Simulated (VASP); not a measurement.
# Si3Ge (R3m) in VASP: single point with PBE-based screened hybrid with 20 % exact exchange

Aim: the single point of Si3Ge with PBE-based screened hybrid with 20 % exact exchange.

Everything below comes from runs of VASP 6.6.1. Logs are shortened: lines on timing, memory, paths and dates and some standing lists are left out, and cuts for length are marked.

## Step 1: The cell of the first run

The structure is trigonal, space group R3m (No. 160). Conventional cell: a = 3.885 Å, b = 3.885 Å, c = 19.023 Å, α = 90.00°, β = 90.00°, γ = 120.00°. Within 3.1 Å of Si (site symmetry 3m) lie 3 Si at 2.37 Å and 1 Ge at 2.40 Å. Within 3.1 Å of Si (site symmetry 3m) lie 1 Si at 2.35 Å and 3 Ge at 2.39 Å. Within 3.1 Å of Si (site symmetry 3m) lie 4 Si at 2.35 to 2.37 Å. Within 3.2 Å of Ge (site symmetry 3m) lie 4 Si at 2.39 to 2.40 Å.

## Step 2: Single point, PBE-based screened hybrid with 20 % exact exchange

File POSCAR:

```
Si3Ge
1.0
    1.9426527489      1.1215910875      6.3409676215
   -1.9426527489      1.1215910875      6.3409676215
    0.0000000000     -2.2431821750      6.3409676214
Si Ge
3 1
Direct
    1.0013363433      0.0013363433      0.0013363433
    0.4987055952      0.4987055952      0.4987055952
    0.3750071689      0.3750071689      0.3750071689
    0.8749508926      0.8749508926      0.8749508926
```

File INCAR.step1:

```
  PREC = Accurate
  ENCUT = 520
  EDIFF = 1E-5
  ISMEAR = 0
  SIGMA = 0.01
  LREAL = F
  LASPH = T
  NELM = 80
  ALGO = Normal
  ISIF = 2
  LWAVE = T
  LCHARG = F
  NBANDS = 21
  GGA = PE
```

File INCAR.step2:

```
  PREC = Accurate
  ENCUT = 520
  EDIFF = 1E-6
  ISMEAR = 0
  SIGMA = 0.01
  LREAL = F
  LASPH = T
  NELM = 80
  ALGO = Normal
  ISIF = 2
  LWAVE = F
  LCHARG = F
  GGA = PE
  LHFCALC = T
  AEXX = 0.2
  HFSCREEN = 0.2078
  PRECFOCK = Normal
  NBANDS = 21
  ISTART = 1
```

File KPOINTS:

```
regular mesh
0
Gamma
  4 4 4
```

Potentials or basis: VASP PAW PBE potentials, release 64 (Si, Ge_d).

Started as:

```
$ cat potpaw_PBE.64/Si/POTCAR potpaw_PBE.64/Ge_d/POTCAR > POTCAR
$ cp INCAR.step1 INCAR
$ mpirun -np 1 vasp_std > vasp.out
$ cp INCAR.step2 INCAR
$ mpirun -np 1 vasp_std > vasp.out
```

OUTCAR:

```text
PREC = Accurate
   ENCUT = 520
   EDIFF = 1E-6
   ISMEAR = 0
   LREAL = F
   LASPH = T
   NELM = 80
   ISIF = 2
   GGA = PE
   LHFCALC = T
   AEXX = 0.2
   HFSCREEN = 0.2078
   PRECFOCK = Normal
   ISTART = 1

 ion  position               nearest neighbor table
   1  0.001  0.001  0.001-   3 2.37   3 2.37   3 2.37   4 2.40
   2  0.499  0.499  0.499-   3 2.35   4 2.39   4 2.39   4 2.39
   3  0.375  0.375  0.375-   2 2.35   1 2.37   1 2.37   1 2.37
   4  0.875  0.875  0.875-   2 2.39   2 2.39   2 2.39   1 2.40

  LATTYP: Found a trigonal (rhomboedric) cell.
 ALAT       =     6.7260491113
 COS(alpha) =     0.8331599615

  Lattice vectors:

 A1 = (   1.9426527489,   1.1215910875,   6.3409676215)
 A2 = (  -1.9426527489,   1.1215910875,   6.3409676215)
 A3 = (   0.0000000000,  -2.2431821750,   6.3409676214)

Analysis of symmetry for initial positions (statically):
=====================================================================
 Subroutine PRICEL returns:
 Original cell was already a primitive cell.

 Routine SETGRP: Setting up the symmetry group for a
 trigonal (rhombohedral) supercell.

 Subroutine GETGRP returns: Found  6 space group operations
 (whereof  6 operations were pure point group operations)
 out of a pool of 12 trial point group operations.

The static configuration has the point symmetry C_3v.

Analysis of symmetry for dynamics (positions and initial velocities):
=====================================================================
 Subroutine PRICEL returns:
 Original cell was already a primitive cell.

 Routine SETGRP: Setting up the symmetry group for a
 trigonal (rhombohedral) supercell.

 Subroutine GETGRP returns: Found  6 space group operations
 (whereof  6 operations were pure point group operations)
 out of a pool of 12 trial point group operations.

The dynamic configuration has the point symmetry C_3v.

 Subroutine INISYM returns: Found  6 space group operations
 (whereof  6 operations are pure point group operations),
 and found     1 'primitive' translations

----------------------------------------------------------------------------------------

[... 86 lines left out ...]
   EDIFFG = 0.1E-04   stopping-criterion for IOM
   NSW    =      0    number of steps for IOM
   IBRION =     -1    ionic relax: 0-MD 1-quasi-New 2-CG
   NFREE  =      0    steps in history (QN), initial steepest desc. (CG)
   ISIF   =      2    stress and relaxation
   ISYM   =      3    0-nonsym 1-usesym 2-fastsym
   POTIM  = 0.5000    time-step for ionic-motion
   TEBEG  =    0.0;   TEEND  =   0.0 temperature during run
   PSTRESS=    0.0 pullay stress
   NELECT =      26.0000    total number of electrons
   NUPDOWN=      -1.0000    fix difference up-down
   EMIN   =  10.00;   EMAX   =-10.00  energy-range for DOS
   EFERMI =   0.00;   METHOD = LEGACY
   ISMEAR =     0;   SIGMA  =   0.01  broadening in eV -4-tet -1-fermi 0-gaus
   EFERMI_NEDOS =   21; number of points for ismear=-14 and -15
   IALGO  =     38    algorithm
   IMIX   =      1    mixing-type and parameters
     AMIX     =   0.40;   BMIX     =  1.00
     AMIX_MAG =   1.60;   BMIX_MAG =  1.00
  volume/ion in A,a.u.               =      20.72       139.85
  Fermi-wavevector in a.u.,A,eV,Ry     =   1.112296  2.101935 16.833166  1.237203
  Thomas-Fermi vector in A             =   2.248869
   LORBIT       =      0    0 simple, 1 ext, 2 COOP (PROOUT), +10 PAW based schemes
   GGA     = PE    functional components
   LHFCALC =     T    Hartree Fock is set to
   PRECFOCK=normal    Normal, Fast or Accurate (Low or Medium for compatibility)
   ENCUT4O =  -1.0   cutoff for four orbital integrals eV
   NKREDX  =     1    reduce k-point grid by
   NKREDY  =     1    reduce k-point grid by
   NKREDZ  =     1    reduce k-point grid by
   AEXX    =    0.2000 exact exchange contribution
   HFSCREEN=    0.2078 screening length (either q_TF or 0.3 A-1)
   HFSCREENC=   0.2078 screening length for correlation (either q_TF or 0.3 A-1)
   ENCUTFOCK=  -1.0 apply spherical cutoff to Coloumb kernel
   IVDW    =     0    specifies the selected vdW correction
   LEPSILON=     F    determine dielectric tensor
   LRPA    =     F    only Hartree local field effects (RPA)
 non-spin polarized calculation
 Gauss-broadening in eV      SIGMA  =   0.01
  energy-cutoff  :      520.00
  volume of cell :       82.90
 maximum number of plane-waves:      2243
  NGX = 40; NGY = 40; NGZ = 40

 number of electron      26.0000007 magnetization

 Free energy of the ion-electron system (eV)
  ---------------------------------------------------
  ext. energy  EPLUGINS =         0.00000000
  ---------------------------------------------------
  free energy    TOTEN  =       -23.24339678 eV

  energy without entropy =      -23.24339678  energy(sigma->0) =      -23.24339678

 E-fermi :   5.3705     XC(G=0):  -8.2584

 val. band max:        5.3229126275   @ k =   0.0000   0.0000   0.0000
 cond. band min:       6.3875758335   @ k =   0.5000   0.5000  -0.0000
 fundamental gap:      1.0646632060
 Fermi energy:         5.3704506081

 k-point     1 :       0.0000    0.0000    0.0000
  band No.  band energies     occupation
      1     -21.3403      2.00000
      2     -21.3308      2.00000
      3     -21.3308      2.00000
      4     -21.3045      2.00000
      5     -21.3045      2.00000
      6      -7.9112      2.00000
[... 301 lines left out ...]
     20      12.3817      0.00000
     21      12.9367      0.00000

------------------------ aborting loop because EDIFF is reached ----------------------------------------

  FORCE on cell =-STRESS in cart. coord.  units (eV):
  Direction    XX          YY          ZZ          XY          YZ          ZX
  --------------------------------------------------------------------------------------
  -------------------------------------------------------------------------------------
  Total        0.4359154      0.4359154     -0.2621995     -0.0000000      0.0000000      0.0000000
  in kB        8.4251243      8.4251243     -5.0676411     -0.0000000      0.0000000      0.0000000
  external PRESSURE =       3.9275358 kB  Pullay stress =       0.0000000 kB

 VOLUME and BASIS-vectors are now :
 -----------------------------------------------------------------------------
  energy-cutoff  :      520.00
  volume of cell :       82.90
      direct lattice vectors                 reciprocal lattice vectors
     1.942652749  1.121591087  6.340967621     0.257380018  0.148598423  0.052568212
    -1.942652749  1.121591087  6.340967621    -0.257380018  0.148598423  0.052568212
     0.000000000 -2.243182175  6.340967621     0.000000000 -0.297196846  0.052568212

 POSITION                                       TOTAL-FORCE (eV/Angst)
 -----------------------------------------------------------------------------------
      0.00000      0.00000      0.02542         0.000000      0.000000      0.060939
      0.00000      0.00000      9.48683         0.000000     -0.000000     -0.033711
      0.00000      0.00000      7.13372         0.000000     -0.000000     -0.009902
      0.00000      0.00000     16.64411         0.000000     -0.000000     -0.017325
 -----------------------------------------------------------------------------------
    total drift:                               -0.000005      0.000005      0.000177

  FREE ENERGIE OF THE ION-ELECTRON SYSTEM (eV)
  ---------------------------------------------------
  free  energy   TOTEN  =       -23.2433967772 eV

  energy  without entropy=      -23.2433967772  energy(sigma->0) =      -23.24339678
```

Run time: 61 min. Hardware: 1 thread of Intel Xeon 6975P-C (Granite Rapids), shared host; peak memory 0.47 GiB.

What came out:

* Free energy: -23.2434 eV
* Pressure: 0.4 GPa
* Largest force: 0.061 eV/Å
* Band gap on the k mesh: 1.06 eV (least direct gap 1.71 eV)

Forces in eV/Å, atoms in the order of the input:
```
Si   0.000  0.000  0.061
Si   0.000  0.000 -0.034
Si   0.000  0.000 -0.010
Ge   0.000  0.000 -0.017
```

Caveat: the k points lie up to 0.47 Å⁻¹ apart; the PAW data sets were made with another functional, which shifts forces and pressure a little. A k mesh can miss the band edges.
